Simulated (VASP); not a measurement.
Wanted: the native input for a VASP 6.6.1 run.

* Task: single point
* Functional: revPBE
* Dispersion: D3(BJ)
* Potentials or basis: VASP PAW PBE potentials, release 64 (Au)
* Cutoff: 500 eV
* k mesh: 18 × 18 × 18
* Occupations: gaussian, width 0.1 eV
* Spin: no spin polarisation
* Dipole correction: no
* Further INCAR settings: ALGO = Normal; EDIFF = 1e-06; NBANDS = 12

The structure of Au lies in POSCAR:

```
Au
1.0
    0.0000000000      2.0396030816      2.0396030816
    2.0396030816      0.0000000000      2.0396030816
    2.0396030816      2.0396030816      0.0000000000
Au
1
Direct
    0.0000000000      0.0000000000      0.0000000000
```

The input as run:

INCAR

```
SYSTEM = Au
ALGO     = Normal         ! electronic algorithm
EDIFF    = 1E-6           ! SCF threshold, eV
ENCUT    = 500            ! plane-wave cutoff, eV
GGA      = RE             ! functional
GGA_COMPAT= .FALSE.      
ISIF     = 2              ! what is computed and relaxed
ISMEAR   = 0              ! smearing method
IVDW     = 12             ! dispersion correction
LASPH    = .TRUE.         ! aspherical terms in the spheres
LCHARG   = .FALSE.        ! write CHGCAR
LREAL    = .FALSE.        ! projectors in reciprocal space
LWAVE    = .FALSE.        ! write WAVECAR
NBANDS   = 12             ! bands
NELM     = 120            ! most SCF steps
PREC     = Accurate       ! precision mode
SIGMA    = 0.1            ! smearing width, eV
```

KPOINTS

```
k-points
0
G
  18 18 18
  0 0 0
```

Potentials or basis: VASP PAW PBE potentials, release 64 (Au).

The run is started by

```console
$ cat potpaw_PBE.64/Au/POTCAR > POTCAR
$ mpirun -np 1 vasp_std > vasp.out
```

Results of the run:

```
Pressure                   : -0.3 GPa
Band gap on the k mesh     : zero (an odd number of electrons rules out a gap without spin polarisation)
Dispersion energy per atom : -1.267 eV
```

Caveat: the dispersion term is far too large for a dense solid, which distorts pressure and volume; the PAW data sets were made with another functional, which shifts forces and pressure a little; spin-orbit coupling is left out, which moves the levels of the heavy elements.

Wall time 25 s on 1 thread of Intel Xeon 8481C, with other jobs on the host, peak memory 0.18 GiB.
